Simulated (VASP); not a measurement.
Here is a VASP 6.6.1 calculation.

File INCAR:

```
  ALGO = Normal
  EDIFF = 1E-6
  ENCUT = 600
  GGA = CA
  GGA_COMPAT = False
  ISIF = 2
  ISMEAR = 0
  LASPH = True
  LCHARG = False
  LREAL = False
  LWAVE = False
  NBANDS = 16
  NELM = 120
  PREC = Accurate
  SIGMA = 0.02
```

File KPOINTS:

```
k-points
0
Gamma
  6 4 6
```

POSCAR

```
MgS
1.0
    3.9588256747      0.0000000000      0.0000000000
    0.0000000000      5.5986249603      0.0000000000
    0.0000000000      0.0000000000      3.9523681409
Mg S
2 2
Direct
    0.0000000000     -0.0001615703      0.0000000000
    0.5000000000      0.4998384297      0.5000000000
    0.0000000000      0.2501615703      0.5000000000
    0.5000000000      0.7501615703      0.0000000000
```

Potentials or basis: VASP PAW LDA potentials, release 64 (Mg, S).

Launch:

```bash
$ cat potpaw_LDA.64/Mg/POTCAR potpaw_LDA.64/S/POTCAR > POTCAR
$ mpirun -np 1 vasp_std > vasp.out
```

(1) Estimate the band gap on the k mesh.

(2) What does it give for the pressure?

Results:

(1) 3.37 eV.

(2) -0.4 GPa.

Cost: the LDA single point behind this (4 atoms in its input) took 72 s (wall time) on one MPI rank of Intel Xeon (Emerald Rapids). The host was shared with other jobs.
